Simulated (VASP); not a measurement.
# MgH4 (P6/mmm) in VASP: further runs

Runs on MgH4. Level: PBE. Tasks: single point, relaxation of cell and atoms.

Everything below comes from runs of VASP 6.6.1. Logs are shortened: lines on timing, memory, paths and dates and some standing lists are left out, and cuts for length are marked.

### Step 1. The cell of the first run

The structure is hexagonal, space group P6/mmm (No. 191). Conventional cell: a = 3.009 Å, b = 3.009 Å, c = 4.414 Å, α = 90.00°, β = 90.00°, γ = 120.00°. Mg (site symmetry 6/mmm) has 14 H at 2.21 to 2.67 Å and 6 Mg at 3.01 Å within 3.1 Å. Within 2.0 Å of H (site symmetry mmm) lie 6 H at 1.50 Å. H (site symmetry 6/mmm) has 6 H at 1.50 Å within 2.0 Å.

The cell was generated, and may not be a known phase.

### Step 2. Single point, PBE

Input file INCAR:

```
PREC     = Accurate       # precision mode
ENCUT    = 520            # plane-wave cutoff, eV
EDIFF    = 1E-6           # SCF threshold, eV
ISMEAR   = 0              # smearing method
SIGMA    = 0.1            # smearing width, eV
LREAL    = F              # projectors in reciprocal space
LASPH    = T              # aspherical terms in the spheres
NELM     = 80             # most SCF steps
ALGO     = Normal         # electronic algorithm
ISIF     = 2              # what is computed and relaxed
LWAVE    = F              # write WAVECAR
LCHARG   = F              # write CHGCAR
GGA      = PE             # functional
NBANDS   = 11             # bands
```

Input file KPOINTS:

```
Automatic mesh
0
Gamma
  15 15 10
```

Input file POSCAR:

```
MgH4
1.0
    3.0091181044      0.0000000000      0.0000000000
   -1.5045590522      2.6059727214      0.0000000000
    0.0000000000      0.0000000000      4.4143110891
Mg H
1 4
Direct
    0.0000000000      0.0000000000      0.0000000000
    0.5000000000      0.0000000000      0.5000000000
    0.0000000000      0.5000000000      0.5000000000
    0.5000000000      0.5000000000      0.5000000000
    0.0000000000      0.0000000000      0.5000000000
```

Potentials or basis: VASP PAW PBE potentials, release 64 (Mg, H).

On the command line:

```console
cat potpaw_PBE.64/Mg/POTCAR potpaw_PBE.64/H/POTCAR > POTCAR
mpirun -np 1 vasp_std > vasp.out
```

OUTCAR:

```text
PREC = Accurate
   ENCUT = 520
   EDIFF = 1E-6
   ISMEAR = 0
   LREAL = F
   LASPH = T
   NELM = 80
   ISIF = 2
   GGA = PE

 ion  position               nearest neighbor table
   1  0.000  0.000  0.000-   5 2.21   5 2.21
   2  0.500  0.000  0.500-
   3  0.000  0.500  0.500-
   4  0.500  0.500  0.500-
   5  0.000  0.000  0.500-   1 2.21   1 2.21

  LATTYP: Found a hexagonal cell.
 ALAT       =     3.0091181044
 C/A-ratio  =     1.4669783425

  Lattice vectors:

 A1 = (   3.0091181044,   0.0000000000,   0.0000000000)
 A2 = (  -1.5045590522,   2.6059727214,   0.0000000000)
 A3 = (   0.0000000000,   0.0000000000,   4.4143110891)

Analysis of symmetry for initial positions (statically):
=====================================================================
 Subroutine PRICEL returns:
 Original cell was already a primitive cell.

 Routine SETGRP: Setting up the symmetry group for a
 hexagonal supercell.

 Subroutine GETGRP returns: Found 24 space group operations
 (whereof 24 operations were pure point group operations)
 out of a pool of 24 trial point group operations.

The static configuration has the point symmetry D_6h.

Analysis of symmetry for dynamics (positions and initial velocities):
=====================================================================
 Subroutine PRICEL returns:
 Original cell was already a primitive cell.

 Routine SETGRP: Setting up the symmetry group for a
 hexagonal supercell.

 Subroutine GETGRP returns: Found 24 space group operations
 (whereof 24 operations were pure point group operations)
 out of a pool of 24 trial point group operations.

The dynamic configuration has the point symmetry D_6h.

 Subroutine INISYM returns: Found 24 space group operations
 (whereof 24 operations are pure point group operations),
 and found     1 'primitive' translations

----------------------------------------------------------------------------------------

                                     Primitive cell

  volume of cell :      34.6156

  direct lattice vectors                    reciprocal lattice vectors
     3.009118104  0.000000000  0.000000000     0.332323281  0.191866935  0.000000000
    -1.504559052  2.605972721  0.000000000     0.000000000  0.383733871  0.000000000
     0.000000000  0.000000000  4.414311089     0.000000000  0.000000000  0.226535915

  length of vectors
     3.009118104  3.009118104  4.414311089     0.383733871  0.383733871  0.226535915

  position of ions in fractional coordinates (direct lattice)
     0.000000000  0.000000000  0.000000000
     0.500000000  0.000000000  0.500000000
     0.000000000  0.500000000  0.500000000
     0.500000000  0.500000000  0.500000000
     0.000000000  0.000000000  0.500000000

  ion indices of the primitive-cell ions
   primitive index   ion index
                 1           1
                 2           2
                 3           3
                 4           4
                 5           5

----------------------------------------------------------------------------------------

 KPOINTS: Automatic mesh

Automatic generation of k-mesh.
 Grid dimensions read from file:
 generate k-points for:   15   15   10

 Generating k-lattice:

  Cartesian coordinates                     Fractional coordinates (reciprocal lattice)
     0.022154885  0.012791129  0.000000000     0.066666667  0.000000000  0.000000000
     0.000000000  0.025582258  0.000000000     0.000000000  0.066666667  0.000000000
     0.000000000  0.000000000  0.022653591     0.000000000  0.000000000  0.100000000

  Length of vectors
     0.025582258  0.025582258  0.022653591

  Shift w.r.t. Gamma in fractional coordinates (k-lattice)
     0.000000000  0.000000000  0.000000000

 Subroutine IBZKPT returns following result:
 ===========================================

 Found    162 irreducible k-points:

 Following reciprocal coordinates:
            Coordinates               Weight
  0.000000  0.000000  0.000000      1.000000
  0.066667 -0.000000  0.000000      6.000000
  0.133333 -0.000000  0.000000      6.000000
  0.200000 -0.000000  0.000000      6.000000
  0.266667 -0.000000  0.000000      6.000000
  0.333333 -0.000000  0.000000      6.000000
[... 16 lines left out ...]
  0.333333  0.200000  0.000000     12.000000
  0.400000  0.200000  0.000000      6.000000
 [... further k-points ...]
   k-points           NKPTS =    162   k-points in BZ     NKDIM =    162   number of bands    NBANDS=     11
   number of dos      NEDOS =    301   number of ions     NIONS =      5
   total plane-waves  NPLWV =  20736
   dimension x,y,z NGX =    24 NGY =   24 NGZ =   36
   dimension x,y,z NGXF=    48 NGYF=   48 NGZF=   72
   ions per type =               1   4
   NGX,Y,Z   is equivalent  to a cutoff of  13.26, 13.26, 13.56 a.u.
   NGXF,Y,Z  is equivalent  to a cutoff of  26.52, 26.52, 27.12 a.u.
 SYSTEM =  unknown system
   PREC   = accura    normal or accurate (medium, high low for compatibility)
   ISTART =      0    job   : 0-new  1-cont  2-samecut
   ICHARG =      2    charge: 1-file 2-atom 10-const
   ISPIN  =      1    spin polarized calculation?
   LNONCOLLINEAR =      F non collinear calculations
   LSORBIT =      F    spin-orbit coupling
   LASPH  =      T    aspherical Exc in radial PAW
   ENCUT  =  520.0 eV  38.22 Ry    6.18 a.u.   5.59  5.59  8.21*2*pi/ulx,y,z
   NELM   =     80;   NELMIN=  2; NELMDL= -5     # of ELM steps
   EDIFF  = 0.1E-05   stopping-criterion for ELM
   LREAL  =      F    real-space projection
[... 7 lines left out ...]
   TEBEG  =    0.0;   TEEND  =   0.0 temperature during run
   PSTRESS=    0.0 pullay stress
   NELECT =       6.0000    total number of electrons
   NUPDOWN=      -1.0000    fix difference up-down
   EMIN   =  10.00;   EMAX   =-10.00  energy-range for DOS
   EFERMI =   0.00;   METHOD = LEGACY
   ISMEAR =     0;   SIGMA  =   0.10  broadening in eV -4-tet -1-fermi 0-gaus
   EFERMI_NEDOS =   21; number of points for ismear=-14 and -15
   IALGO  =     38    algorithm
   IMIX   =      4    mixing-type and parameters
     AMIX     =   0.40;   BMIX     =  1.00
     AMIX_MAG =   1.60;   BMIX_MAG =  1.00
  volume/ion in A,a.u.               =       6.92        46.72
  Fermi-wavevector in a.u.,A,eV,Ry     =   0.912784  1.724911 11.336023  0.833174
  Thomas-Fermi vector in A             =   2.037220
   LORBIT       =      0    0 simple, 1 ext, 2 COOP (PROOUT), +10 PAW based schemes
   GGA     = PE    functional components
   LHFCALC =     F    Hartree Fock is set to
   AEXX    =    0.0000 exact exchange contribution
   IVDW    =     0    specifies the selected vdW correction
   LEPSILON=     F    determine dielectric tensor
   LRPA    =     F    only Hartree local field effects (RPA)
 non-spin polarized calculation
 Gauss-broadening in eV      SIGMA  =   0.10
  energy-cutoff  :      520.00
  volume of cell :       34.62
 maximum number of plane-waves:       964
 NGX is ok and might be reduce to    24

 number of electron       5.9999998 magnetization

 Free energy of the ion-electron system (eV)
  ---------------------------------------------------
  ext. energy  EPLUGINS =         0.00000000
  ---------------------------------------------------
  free energy    TOTEN  =       -10.93628196 eV

  energy without entropy =      -10.93400418  energy(sigma->0) =      -10.93514307

 E-fermi :   2.7830     XC(G=0):  -9.3948

 val. band max:        2.7744462074   @ k =   0.2667   0.2000   0.1000
 cond. band min:       2.8571266214   @ k =   0.2000   0.1333   0.0000
 fundamental gap:      0.0826804139
 Fermi energy:         2.7829986761

 k-point     1 :       0.0000    0.0000    0.0000
  band No.  band energies     occupation
      1     -10.1165      2.00000
      2      -0.2751      2.00000
      3       2.3973      2.00000
      4       7.7164      0.00000
      5       8.0873      0.00000
      6       8.0873      0.00000
      7      14.8905      0.00000
      8      14.8905      0.00000
      9      15.5764      0.00000
     10      17.5786      0.00000
     11      17.5786      0.00000

 k-point     2 :       0.0667   -0.0000    0.0000
  band No.  band energies     occupation
      1     -10.0207      2.00000
      2      -0.1783      2.00000
      3       2.4893      1.99997
      4       7.0616      0.00000
      5       7.7250      0.00000
      6       7.9075      0.00000
      7      15.1421      0.00000
      8      15.3736      0.00000
      9      15.6215      0.00000
     10      17.4437      0.00000
     11      17.5104      0.00000

 k-point     3 :       0.1333   -0.0000    0.0000
  band No.  band energies     occupation
      1      -9.7333      2.00000
      2       0.1105      2.00000
      3       2.7654      1.19676
      4       5.2751      0.00000
      5       7.2806      0.00000
      6       7.4627      0.00000
      7      14.3125      0.00000
      8      15.5910      0.00000
      9      16.1573      0.00000
     10      17.6277      0.00000
     11      17.8872      0.00000

 k-point     4 :       0.2000   -0.0000    0.0000
  band No.  band energies     occupation
      1      -9.2551      2.00000
      2       0.5841      2.00000
      3       3.2258      0.00000
      4       3.2400      0.00000
      5       6.7638      0.00000
      6       6.9232      0.00000
      7      12.5199      0.00000
      8      15.6203      0.00000
      9      15.6635      0.00000
     10      16.6809      0.00000
     11      18.5482      0.00000

 k-point     5 :       0.2667   -0.0000    0.0000
  band No.  band energies     occupation
      1      -8.5865      2.00000
      2       1.0489      2.00000
      3       1.4213      2.00000
      4       3.8710      0.00000
      5       6.2657      0.00000
      6       6.4103      0.00000
      7      10.7200      0.00000
      8      13.5683      0.00000
      9      15.3548      0.00000
     10      16.6826      0.00000
     11      18.5061      0.00000
[... 211 lines left out ...]
 k-point    21 :       0.2000    0.2000    0.0000
  band No.  band energies     occupation
      1      -7.5389      2.00000
      2       0.7084      2.00000
      3       0.9839      2.00000
      4       2.3290      2.00000
      5       4.8859      0.00000
      6       9.5368      0.00000
      7      10.0913      0.00000
      8      12.0767      0.00000
      9      12.9185      0.00000
     10      13.5573      0.00000
     11      17.5586      0.00000

 k-point    22 :       0.2667    0.2000    0.0000
  band No.  band energies     occupation
      1      -6.5900      2.00000
      2      -0.9775      2.00000
      3       0.4185      2.00000
      4       3.2003      0.00000
      5       5.8093      0.00000
      6       8.3055      0.00000
      7      10.5406      0.00000
      8      11.2928      0.00000
      9      11.3319      0.00000
     10      12.8255      0.00000
     11      18.5428      0.00000

 k-point    23 :       0.3333    0.2000    0.0000
  band No.  band energies     occupation
      1      -5.4579      2.00000
      2      -2.6333      2.00000
      3       0.1458      2.00000
      4       4.1924      0.00000
      5       6.9170      0.00000
      6       7.0425      0.00000
      7       9.6944      0.00000
      8      10.6127      0.00000
      9      10.9945      0.00000
     10      12.5159      0.00000
     11      19.4973      0.00000

 k-point    24 :       0.4000    0.2000    0.0000
  band No.  band energies     occupation
      1      -4.2688      2.00000
      2      -3.9994      2.00000
      3       0.0554      2.00000
      4       4.8976      0.00000
      5       6.2369      0.00000
      6       8.1135      0.00000
      7       8.3166      0.00000
      8      10.5486      0.00000
      9      10.9774      0.00000
     10      12.4172      0.00000
     11      19.8514      0.00000

 [... further k-points ...]
[... 5 lines left out ...]
  --------------------------------------------------------------------------------------
  -------------------------------------------------------------------------------------
  Total       -0.0539995     -0.0539995     -0.0675850      0.0000000      0.0000000      0.0000000
  in kB       -2.4993569     -2.4993569     -3.1281588      0.0000000      0.0000000      0.0000000
  external PRESSURE =      -2.7089576 kB  Pullay stress =       0.0000000 kB

 VOLUME and BASIS-vectors are now :
 -----------------------------------------------------------------------------
  energy-cutoff  :      520.00
  volume of cell :       34.62
      direct lattice vectors                 reciprocal lattice vectors
     3.009118104  0.000000000  0.000000000     0.332323281  0.191866935  0.000000000
    -1.504559052  2.605972721  0.000000000     0.000000000  0.383733871  0.000000000
     0.000000000  0.000000000  4.414311089     0.000000000  0.000000000  0.226535915

 POSITION                                       TOTAL-FORCE (eV/Angst)
 -----------------------------------------------------------------------------------
      0.00000      0.00000      0.00000         0.000000      0.000000      0.000000
      1.50456      0.00000      2.20716         0.000000      0.000000      0.000000
     -0.75228      1.30299      2.20716        -0.000000      0.000000      0.000000
      0.75228      1.30299      2.20716        -0.000000      0.000000      0.000000
      0.00000      0.00000      2.20716         0.000000      0.000000      0.000000
 -----------------------------------------------------------------------------------
    total drift:                                0.000000      0.000000     -0.000000

  FREE ENERGIE OF THE ION-ELECTRON SYSTEM (eV)
  ---------------------------------------------------
  free  energy   TOTEN  =       -10.9362819583 eV

  energy  without entropy=      -10.9340041838  energy(sigma->0) =      -10.93514307
```

Wall time 31 s (1 thread of Intel Xeon Platinum 8259CL at 2.50GHz (Skylake/Cascade Lake), shared host); peak memory 0.2 GiB.

Results:

| Item | Value |
| --- | --- |
| Free energy | -10.9363 eV |
| Pressure | -0.3 GPa |
| Band gap on the k mesh | zero (bands 3 and 4 overlap by 7.02 eV) |

[end of part 1 of 2]

The gap in the log of VASP goes by the Fermi energy; the results here count the filled bands.